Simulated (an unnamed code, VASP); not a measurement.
## TiO2 in VASP and in the unnamed code

```xyz
6
Lattice="4.5916 0.0000 0.0000 0.0000 4.5916 0.0000 0.0000 0.0000 2.9391" Properties=species:S:1:pos:R:3 pbc="T T T"
Ti    0.0000    0.0000    0.0000
Ti    2.2958    2.2958    1.4695
O     1.3978    1.3978    0.0000
O     0.8980    3.6936    1.4695
O     3.1938    3.1938    0.0000
O     3.6936    0.8980    1.4695
```

Alike in both runs: task single point; functional HSE06; k mesh 4 × 4 × 6; no spin polarisation.

```csv
,VASP,unnamed code
version,VASP 6.6.1,unnamed code
potentials or method,"VASP PAW PBE potentials, release 64 (Ti_sv, O)","scalar-relativistic, plane waves, PAW"
plane-wave cutoff (eV),520,420
occupations,"gaussian, width 0.01 eV",fixed
valence electrons in the cell,48,48
```

```tsv
	VASP	unnamed code	unnamed code less VASP
gap on the k mesh at the Fermi level (eV)	3.37	3.40	+0.035
least direct gap on the mesh (eV)	3.37	3.40	+0.035
pressure (GPa)	-0.2	-0.8	-0.63
traceless stress, the component that is largest in VASP (GPa)	0.87	0.68	-0.194
rms of the force components (eV/Å)	0.049	0.064	+0.0143
```

Atom by atom the forces differ by 0.014 eV/Å (rms over components). The unnamed code's warnings: stress exchange threshold loose, stress scf threshold loose.

Time and hardware:

- unnamed code: 74 s of wall time on 4 threads of an Intel Xeon at 2.6 GHz (Ice Lake), started by `dft run input.yaml --threads 4 --pin off --max-ram 6144MiB --backend cpu --events-out ev --progress --plain --runs-dir out`.

Each run was timed once on a host shared with other jobs, which can slow it. A time includes anything else that the run computed. The unnamed code was a development build.
